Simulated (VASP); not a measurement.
# Cs (Im-3m) in VASP: single point with PBEsol

Aim: the single point of Cs with PBEsol.

Program: VASP 6.6.1. These are calculated values, not measurements. Logs are shortened: lines on timing, memory, paths and dates and some standing lists are left out, and cuts for length are marked.

### 1 The cell of the first run

The structure is cubic, space group Im-3m (No. 229). The conventional cell has a = 6.257 Å, b = 6.257 Å, c = 6.257 Å, α = 90.00°, β = 90.00°, γ = 90.00°.

### 2 Single point, PBEsol

Contents of INCAR:

```
SYSTEM = Cs
PREC     = Accurate       ! precision mode
ENCUT    = 500            ! plane-wave cutoff, eV
EDIFF    = 1E-6           ! SCF threshold, eV
ISMEAR   = 0              ! smearing method
SIGMA    = 0.1            ! smearing width, eV
LREAL    = .False.        ! projectors in reciprocal space
LASPH    = .True.         ! aspherical terms in the spheres
NELM     = 120            ! most SCF steps
ALGO     = Normal         ! electronic algorithm
ISIF     = 2              ! what is computed and relaxed
LWAVE    = .False.        ! write WAVECAR
LCHARG   = .False.        ! write CHGCAR
GGA      = PS             ! functional
NBANDS   = 10             ! bands
GGA_COMPAT= .False.
```

Contents of KPOINTS:

```
regular mesh
0
Gamma
  4 4 4
  0 0 0
```

Contents of POSCAR:

```
Cs
1.0
   -3.1284650614      3.1284650614      3.1284650614
    3.1284650614     -3.1284650614      3.1284650614
    3.1284650614      3.1284650614     -3.1284650614
Cs
1
Direct
    0.0000000000      0.0000000000      0.0000000000
```

Potentials or basis: VASP PAW PBE potentials, release 64 (Cs_sv).

Run with:

```
$ cat potpaw_PBE.64/Cs_sv/POTCAR > POTCAR
$ mpirun -np 1 vasp_std > vasp.out
```

OUTCAR:

```text
SYSTEM = Cs
   PREC = Accurate
   ENCUT = 500
   EDIFF = 1E-6
   ISMEAR = 0
   LREAL = .False.
   LASPH = .True.
   NELM = 120
   ISIF = 2
   GGA = PS

 ion  position               nearest neighbor table
   1  0.000  0.000  0.000-

  LATTYP: Found a body centered cubic cell.
 ALAT       =     6.2569301228

  Lattice vectors:

 A1 = (  -3.1284650614,   3.1284650614,   3.1284650614)
 A2 = (   3.1284650614,  -3.1284650614,   3.1284650614)
 A3 = (   3.1284650614,   3.1284650614,  -3.1284650614)

Analysis of symmetry for initial positions (statically):
=====================================================================
 Subroutine PRICEL returns:
 Original cell was already a primitive cell.

 Routine SETGRP: Setting up the symmetry group for a
 body centered cubic supercell.

 Subroutine GETGRP returns: Found 48 space group operations
 (whereof 48 operations were pure point group operations)
 out of a pool of 48 trial point group operations.

The static configuration has the point symmetry O_h .

Analysis of symmetry for dynamics (positions and initial velocities):
=====================================================================
 Subroutine PRICEL returns:
 Original cell was already a primitive cell.

 Routine SETGRP: Setting up the symmetry group for a
 body centered cubic supercell.

 Subroutine GETGRP returns: Found 48 space group operations
 (whereof 48 operations were pure point group operations)
 out of a pool of 48 trial point group operations.

The dynamic configuration has the point symmetry O_h .

 Subroutine INISYM returns: Found 48 space group operations
 (whereof 48 operations are pure point group operations),
 and found     1 'primitive' translations

----------------------------------------------------------------------------------------

                                     Primitive cell

  volume of cell :     122.4768

  direct lattice vectors                    reciprocal lattice vectors
    -3.128465061  3.128465061  3.128465061     0.000000000  0.159822785  0.159822785
     3.128465061 -3.128465061  3.128465061     0.159822785  0.000000000  0.159822785
     3.128465061  3.128465061 -3.128465061     0.159822785  0.159822785  0.000000000

  length of vectors
     5.418660436  5.418660436  5.418660436     0.226023551  0.226023551  0.226023551

  position of ions in fractional coordinates (direct lattice)
     0.000000000  0.000000000  0.000000000

  ion indices of the primitive-cell ions
   primitive index   ion index
                 1           1

----------------------------------------------------------------------------------------

 KPOINTS: regular mesh

Automatic generation of k-mesh.
 Grid dimensions read from file:
 generate k-points for:    4    4    4

 Generating k-lattice:

  Cartesian coordinates                     Fractional coordinates (reciprocal lattice)
     0.000000000  0.039955696  0.039955696     0.250000000  0.000000000  0.000000000
     0.039955696  0.000000000  0.039955696     0.000000000  0.250000000  0.000000000
     0.039955696  0.039955696  0.000000000     0.000000000  0.000000000  0.250000000

  Length of vectors
     0.056505888  0.056505888  0.056505888

  Shift w.r.t. Gamma in fractional coordinates (k-lattice)
     0.000000000  0.000000000  0.000000000

 Subroutine IBZKPT returns following result:
 ===========================================

 Found      8 irreducible k-points:

 Following reciprocal coordinates:
            Coordinates               Weight
  0.000000  0.000000  0.000000      1.000000
  0.250000  0.000000  0.000000     12.000000
  0.500000  0.000000  0.000000      6.000000
  0.250000  0.250000  0.000000     24.000000
  0.250000  0.250000  0.250000      2.000000
 -0.250000  0.250000  0.250000      6.000000
  0.500000  0.500000  0.250000     12.000000
  0.500000  0.500000  0.500000      1.000000
   k-points           NKPTS =      8   k-points in BZ     NKDIM =      8   number of bands    NBANDS=     10
   number of dos      NEDOS =    301   number of ions     NIONS =      1
   total plane-waves  NPLWV =  64000
   dimension x,y,z NGX =    40 NGY =   40 NGZ =   40
   dimension x,y,z NGXF=    80 NGYF=   80 NGZF=   80
   ions per type =               1
   NGX,Y,Z   is equivalent  to a cutoff of  12.27, 12.27, 12.27 a.u.
   NGXF,Y,Z  is equivalent  to a cutoff of  24.54, 24.54, 24.54 a.u.
 SYSTEM =  Cs
   PREC   = accura    normal or accurate (medium, high low for compatibility)
   ISTART =      0    job   : 0-new  1-cont  2-samecut
   ICHARG =      2    charge: 1-file 2-atom 10-const
   ISPIN  =      1    spin polarized calculation?
   LNONCOLLINEAR =      F non collinear calculations
   LSORBIT =      F    spin-orbit coupling
   LASPH  =      T    aspherical Exc in radial PAW
   ENCUT  =  500.0 eV  36.75 Ry    6.06 a.u.   9.88  9.88  9.88*2*pi/ulx,y,z
   NELM   =    120;   NELMIN=  2; NELMDL= -5     # of ELM steps
   EDIFF  = 0.1E-05   stopping-criterion for ELM
   LREAL  =      F    real-space projection
   EDIFFG = 0.1E-04   stopping-criterion for IOM
   NSW    =      0    number of steps for IOM
   IBRION =     -1    ionic relax: 0-MD 1-quasi-New 2-CG
   NFREE  =      0    steps in history (QN), initial steepest desc. (CG)
   ISIF   =      2    stress and relaxation
   ISYM   =      2    0-nonsym 1-usesym 2-fastsym
   POTIM  = 0.5000    time-step for ionic-motion
   TEBEG  =    0.0;   TEEND  =   0.0 temperature during run
   PSTRESS=    0.0 pullay stress
   NELECT =       9.0000    total number of electrons
   NUPDOWN=      -1.0000    fix difference up-down
   EMIN   =  10.00;   EMAX   =-10.00  energy-range for DOS
   EFERMI =   0.00;   METHOD = LEGACY
   ISMEAR =     0;   SIGMA  =   0.10  broadening in eV -4-tet -1-fermi 0-gaus
   EFERMI_NEDOS =   21; number of points for ismear=-14 and -15
   IALGO  =     38    algorithm
   IMIX   =      4    mixing-type and parameters
     AMIX     =   0.40;   BMIX     =  1.00
     AMIX_MAG =   1.60;   BMIX_MAG =  1.00
  volume/ion in A,a.u.               =     122.48       826.51
  Fermi-wavevector in a.u.,A,eV,Ry     =   0.685706  1.295796  6.397353  0.470192
  Thomas-Fermi vector in A             =   1.765724
   LORBIT       =      0    0 simple, 1 ext, 2 COOP (PROOUT), +10 PAW based schemes
   GGA     = PS    functional components
   LHFCALC =     F    Hartree Fock is set to
   AEXX    =    0.0000 exact exchange contribution
   IVDW    =     0    specifies the selected vdW correction
   LEPSILON=     F    determine dielectric tensor
   LRPA    =     F    only Hartree local field effects (RPA)
 non-spin polarized calculation
 Gauss-broadening in eV      SIGMA  =   0.10
  energy-cutoff  :      500.00
  volume of cell :      122.48
 maximum number of plane-waves:      3132
   NGX = 19   NGY = 19   NGZ = 19

 number of electron       8.9999999 magnetization

 Free energy of the ion-electron system (eV)
  ---------------------------------------------------
  ext. energy  EPLUGINS =         0.00000000
  ---------------------------------------------------
  free energy    TOTEN  =        -0.89191480 eV

  energy without entropy =       -0.86667763  energy(sigma->0) =       -0.87929622

 E-fermi :   0.2356     XC(G=0):  -5.3147

 val. band max:       -0.2223787635   @ k =  -0.2500   0.2500   0.2500
 cond. band min:       0.2387287961   @ k =   0.2500   0.2500   0.0000
 fundamental gap:      0.4611075596
 Fermi energy:         0.2355749562

 k-point     1 :       0.0000    0.0000    0.0000
  band No.  band energies     occupation
      1     -23.6572      2.00000
      2     -10.3855      2.00000
      3     -10.3855      2.00000
      4     -10.3855      2.00000
      5      -1.3903      2.00000
      6       2.6894      0.00000
      7       2.6894      0.00000
      8       2.6894      0.00000
      9       3.5170      0.00000
     10       3.5170      0.00000

 k-point     2 :       0.2500    0.0000    0.0000
  band No.  band energies     occupation
      1     -23.6548      2.00000
      2     -10.4420      2.00000
      3     -10.4043      2.00000
      4     -10.3855      2.00000
      5      -0.7779      2.00000
      6       1.9503      0.00000
      7       2.2090      0.00000
      8       3.3225      0.00000
      9       3.3654      0.00000
     10       3.5139      0.00000

 k-point     3 :       0.5000    0.0000    0.0000
  band No.  band energies     occupation
      1     -23.6523      2.00000
      2     -10.4965      2.00000
      3     -10.4229      2.00000
      4     -10.3855      2.00000
      5       0.2860      0.47564
      6       1.0399      0.00000
      7       1.8813      0.00000
      8       3.3249      0.00000
      9       3.9395      0.00000
     10       4.4364      0.00000

 k-point     4 :       0.2500    0.2500    0.0000
  band No.  band energies     occupation
      1     -23.6523      2.00000
      2     -10.4763      2.00000
      3     -10.4322      2.00000
      4     -10.3971      2.00000
      5       0.2387      0.96442
      6       1.3556      0.00000
      7       1.6492      0.00000
      8       3.3898      0.00000
      9       3.5052      0.00000
     10       4.1113      0.00000

 k-point     5 :       0.2500    0.2500    0.2500
  band No.  band energies     occupation
      1     -23.6521      2.00000
      2     -10.4400      2.00000
      3     -10.4400      2.00000
      4     -10.4400      2.00000
      5       1.2050      0.00000
      6       1.2050      0.00000
      7       1.2050      0.00000
      8       2.4267      0.00000
      9       4.0137      0.00000
     10       4.0137      0.00000

 k-point     6 :      -0.2500    0.2500    0.2500
  band No.  band energies     occupation
      1     -23.6526      2.00000
      2     -10.4435      2.00000
      3     -10.4244      2.00000
      4     -10.4244      2.00000
      5      -0.2224      2.00000
      6       1.7910      0.00000
      7       2.4232      0.00000
      8       2.4232      0.00000
      9       3.3992      0.00000
     10       3.5285      0.00000

 k-point     7 :       0.5000    0.5000    0.2500
  band No.  band energies     occupation
      1     -23.6504      2.00000
      2     -10.4811      2.00000
      3     -10.4443      2.00000
      4     -10.4260      2.00000
      5       0.8444      0.00000
      6       0.9756      0.00000
      7       2.1849      0.00000
      8       2.3642      0.00000
      9       3.5276      0.00000
     10       4.6494      0.00000

 k-point     8 :       0.5000    0.5000    0.5000
  band No.  band energies     occupation
      1     -23.6484      2.00000
      2     -10.4655      2.00000
      3     -10.4655      2.00000
      4     -10.4655      2.00000
      5       0.9375      0.00000
      6       0.9375      0.00000
      7       3.0746      0.00000
      8       3.0746      0.00000
      9       3.0746      0.00000
     10       4.3710      0.00000

------------------------ aborting loop because EDIFF is reached ----------------------------------------

  FORCE on cell =-STRESS in cart. coord.  units (eV):
  Direction    XX          YY          ZZ          XY          YZ          ZX
  --------------------------------------------------------------------------------------
  -------------------------------------------------------------------------------------
  Total       -0.1278777     -0.1278777     -0.1278777      0.0000000     -0.0000000     -0.0000000
  in kB       -1.6728292     -1.6728292     -1.6728292      0.0000000     -0.0000000     -0.0000000
  external PRESSURE =      -1.6728292 kB  Pullay stress =       0.0000000 kB

 VOLUME and BASIS-vectors are now :
 -----------------------------------------------------------------------------
  energy-cutoff  :      500.00
  volume of cell :      122.48
      direct lattice vectors                 reciprocal lattice vectors
    -3.128465061  3.128465061  3.128465061     0.000000000  0.159822785  0.159822785
     3.128465061 -3.128465061  3.128465061     0.159822785  0.000000000  0.159822785
     3.128465061  3.128465061 -3.128465061     0.159822785  0.159822785  0.000000000

 POSITION                                       TOTAL-FORCE (eV/Angst)
 -----------------------------------------------------------------------------------
      0.00000      0.00000      0.00000         0.000000      0.000000     -0.000000
 -----------------------------------------------------------------------------------
    total drift:                               -0.000000     -0.000000     -0.000000

  FREE ENERGIE OF THE ION-ELECTRON SYSTEM (eV)
  ---------------------------------------------------
  free  energy   TOTEN  =        -0.8919148032 eV

  energy  without entropy=       -0.8666776308  energy(sigma->0) =       -0.87929622
```

Wall time 11 s (1 thread of Intel Xeon 8481C, shared host); peak memory 0.22 GiB.

Results:

```
Free energy            : -0.8919 eV
Pressure               : -0.2 GPa
Band gap on the k mesh : zero (an odd number of electrons rules out a gap without spin polarisation)
```

Levels at points of the mesh, in eV from the Fermi level:
| k point | band 1 | band 2 | band 3 | band 4 | band 5 | band 6 | band 7 | band 8 |
| --- | --- | --- | --- | --- | --- | --- | --- | --- |
| (0.00, 0.00, 0.00) | -23.89 | -10.62 | -10.62 | -10.62 | -1.63 | 2.45 | 2.45 | 2.45 |
| (0.50, 0.00, 0.00) | -23.89 | -10.73 | -10.66 | -10.62 | 0.05 | 0.80 | 1.65 | 3.09 |
| (0.50, 0.50, 0.50) | -23.88 | -10.70 | -10.70 | -10.70 | 0.70 | 0.70 | 2.84 | 2.84 |

Caveat: the PAW data sets were made with another functional, which shifts forces and pressure a little; spin-orbit coupling is left out, which moves the levels of the heavy elements.

The gap in the log of VASP goes by the Fermi energy; the results here count the filled bands.